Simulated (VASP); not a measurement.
Here is a VASP 6.6.1 calculation.

INCAR

```
PREC = Accurate
ENCUT = 520
EDIFF = 1E-6
ISMEAR = -1
SIGMA = 0.01
LREAL = Auto
LASPH = T
NELM = 120
ALGO = Normal
ISIF = 2
LWAVE = F
LCHARG = F
GGA = PE
NBANDS = 129
GGA_COMPAT = F
ISYM = -1
```

File KPOINTS:

```
explicit points
1
Reciprocal
  0.25000000   0.25000000   0.25000000 1
```

The input POSCAR:

```
TiSi18N24
1.0
    7.6633883300      0.0000000000      0.0000000000
   -3.8316941700      6.6366889800      0.0000000000
    0.0000000000      0.0000000000      8.7784169900
Si N Ti
18 24 1
Direct
    0.2286931936      0.8254436838      0.2497380795
    0.4054512297      0.2330199599      0.0847898888
    0.8231687791      0.5916727470      0.0843400354
    0.1755789847      0.4120874141      0.2481909896
    0.5931323253      0.7667207271      0.2500774345
    0.7689329189      0.1739634031      0.0844902903
    0.2344967994      0.8156546158      0.5837767796
    0.4058258635      0.2292495557      0.4144102523
    0.8230924985      0.5879724079      0.4146798909
    0.1543004701      0.3831032323      0.5781722383
    0.5861157676      0.7575669155      0.5821670360
    0.7718236548      0.1733884175      0.4146135920
    0.2294029752      0.8253031017      0.9187068704
    0.4002022616      0.2275814046      0.7536510293
    0.8238786977      0.5870187697      0.7526336477
    0.1756131029      0.4099981193      0.9189906346
    0.5935499068      0.7673627641      0.9182771802
    0.7670065921      0.1732315622      0.7529748254
    0.3349940962      0.6712458597      0.2486880041
    0.6653500440      0.3310078273      0.0845283382
    0.9670150432      0.6702376763      0.2490452439
    0.2957053049      0.9711374180      0.0838581718
    0.6689012264      0.6986102579      0.0837709123
    0.3293463479      0.3017474536      0.2508224436
    0.0309706640      0.3311032062      0.0832292429
    0.7004562760      0.0276301934      0.2499171551
    0.3275798216      0.6530117673      0.5838060559
    0.6631844093      0.3268759477      0.4171866071
    0.9655443477      0.6693522950      0.5826047003
    0.2920078661      0.9658108161      0.4196485544
    0.6615970501      0.6892058696      0.4157914809
    0.3282068902      0.2918066533      0.5829365369
    0.0261157019      0.3552242703      0.4059803726
    0.7161941384      0.0267231146      0.5835527073
    0.3348769372      0.6700832318      0.9181515311
    0.6616963453      0.3273111045      0.7517615087
    0.9674688916      0.6679916768      0.9185559320
    0.2926944146      0.9641351311      0.7480453489
    0.6728181433      0.7002277814      0.7498054612
    0.3332711344      0.3057392031      0.9194702199
    0.0269421793      0.3399766068      0.7562030839
    0.7008238010      0.0280460634      0.9177750395
    0.0335852614      0.0111023735      0.6170963405
```

Potentials or basis: VASP PAW PBE potentials, release 64 (Si, N, Ti_sv).

The run is started by

```console
$ cat potpaw_PBE.64/Si/POTCAR potpaw_PBE.64/N/POTCAR potpaw_PBE.64/Ti_sv/POTCAR > POTCAR
$ mpirun -np 1 vasp_std > vasp.out
```

(1) Predict the largest force.

(2) Estimate the pressure.

Answers

(1) 1.751 eV/Å.

(2) 2.2 GPa.

The PBE single point behind this (43 atoms in its input) took 6.1 min of wall time on one MPI rank of Intel Xeon 8259CL. The host was shared with other jobs, which can slow a run.
